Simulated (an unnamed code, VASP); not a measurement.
# HfBF in VASP and in the unnamed code

```xyz
6
Lattice="4.4450 0.0000 0.0000 0.0000 4.4450 0.0000 0.0000 0.0000 4.2281" Properties=species:S:1:pos:R:3 pbc="T T T"
Hf    2.2225    2.2225    0.0000
Hf    0.0000    0.0000    0.0000
B     2.2225    0.0000    1.0820
B     0.0000    2.2225    3.1461
F     0.0000    2.2225    1.5979
F     2.2225    0.0000    2.6302
```

Change from the starting cell: species swapped into the TmTiGe type (P4/nmm, No. 129).

Alike in both runs: functional PBE; k mesh 8 × 8 × 10; occupations gaussian, width 0.1 eV; no spin polarisation.

The unnamed code relaxed the structure, and its values are those at the end. VASP's run is a single point on that final structure, the one shown.

```csv
,VASP,unnamed code
version,VASP 6.6.1,unnamed code
potentials or method,"VASP PAW PBE potentials, release 64 (Hf_pv, B, F)","scalar-relativistic, plane waves, PAW"
plane-wave cutoff (eV),520,420
valence electrons in the cell,40,72
```

```csv
,VASP,unnamed code,unnamed code less VASP
gap on the k mesh at the Fermi level (eV),none,none,-
pressure (GPa),-0.5,0.0,+0.54
rms of the force components (eV/Å),0.056,0.002,-0.0540
```

A gap of «none» marks a metal or a gap that the smearing closes. VASP's potentials hold 40 valence electrons a cell and the unnamed code's 72, so a difference there can come from the potentials and not from the codes.

Neither program's run includes spin-orbit coupling.

Cost of the runs:

|  | VASP | unnamed code |
| --- | --- | --- |
| wall time | not given | 106 s |
| run on | 1 core | 1 thread |
| processor | virtual AMD Turin | Arm Neoverse V1 |
| launch command | `mpirun -np 1 vasp_std > vasp.out` | `dft run input.yaml --threads 1 --pin off --max-ram 2560MiB --backend cpu --events-out ev --progress --plain --runs-dir out` |

Each run was timed once on a shared host, so it is rough. The unnamed code's time covers its whole relaxation, of 4 steps. The unnamed code was a development build.
